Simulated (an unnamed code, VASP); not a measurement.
# Two plane-wave programs on H3CS2N

```
CELL_PARAMETERS angstrom
8.22290 0.00000 0.00000
0.00000 8.22290 0.00000
0.00000 0.00000 8.22290
ATOMIC_POSITIONS crystal
S 0.20710 0.16882 0.83046
S 0.36264 0.25454 0.49472
S 0.56686 0.84953 0.54597
S 0.77681 0.05123 0.78955
S 0.65983 0.54448 0.23873
S 0.90316 0.82622 0.16178
S 0.15595 0.72266 0.69748
S 0.90151 0.44750 0.63536
C 0.28409 0.20857 0.66177
C 0.67185 0.95101 0.66810
C 0.78136 0.68489 0.20043
C 0.02934 0.58414 0.66521
N 0.53322 0.49077 0.81142
N 0.70508 0.17999 0.22466
N 0.28820 0.66053 0.17656
N 0.08245 0.31618 0.17327
H 0.40893 0.49855 0.80132
H 0.56026 0.52254 0.92871
H 0.57899 0.58129 0.73898
H 0.81284 0.15400 0.28137
H 0.62044 0.10397 0.27542
H 0.71828 0.14389 0.10622
H 0.35446 0.72327 0.26099
H 0.32795 0.70049 0.06558
H 0.17030 0.70157 0.18741
H 0.16800 0.40736 0.16997
H 0.97252 0.37425 0.16633
H 0.08930 0.27076 0.28904
```

Alike in both runs: functional PBE; k mesh 1 × 1 × 1; occupations fermi-dirac, width 0.02 eV; no spin polarisation.

The unnamed code relaxed the structure, and its values are those at the end. VASP's run is a single point on that final structure, the one shown.

```csv
,VASP,unnamed code
version,VASP 6.6.1,unnamed code
potentials or method,"VASP PAW PBE potentials, release 64 (S, C_h, N_h, H_h)","scalar-relativistic, plane waves, PAW"
plane-wave cutoff (eV),1000,420
valence electrons in the cell,96,96
```

|  | VASP | unnamed code | unnamed code less VASP |
| --- | --- | --- | --- |
| rms of the force components (eV/Å) | 0.107 | 0.051 | -0.0556 |

The functional is the same, so the differences come from potentials, cutoffs and numerics.

Cost of the runs:

- unnamed code: 30 s of wall time on 1 thread of an Intel Xeon Platinum 8375C (Ice Lake), started by `dft run input.yaml --threads 1 --pin off --max-ram 3072MiB --backend cpu --events-out ev --progress --plain --runs-dir out`.

Each run was timed once on a host shared with other jobs, which can slow it. The unnamed code's time covers its whole relaxation, of 11 steps. The unnamed code was a development build.
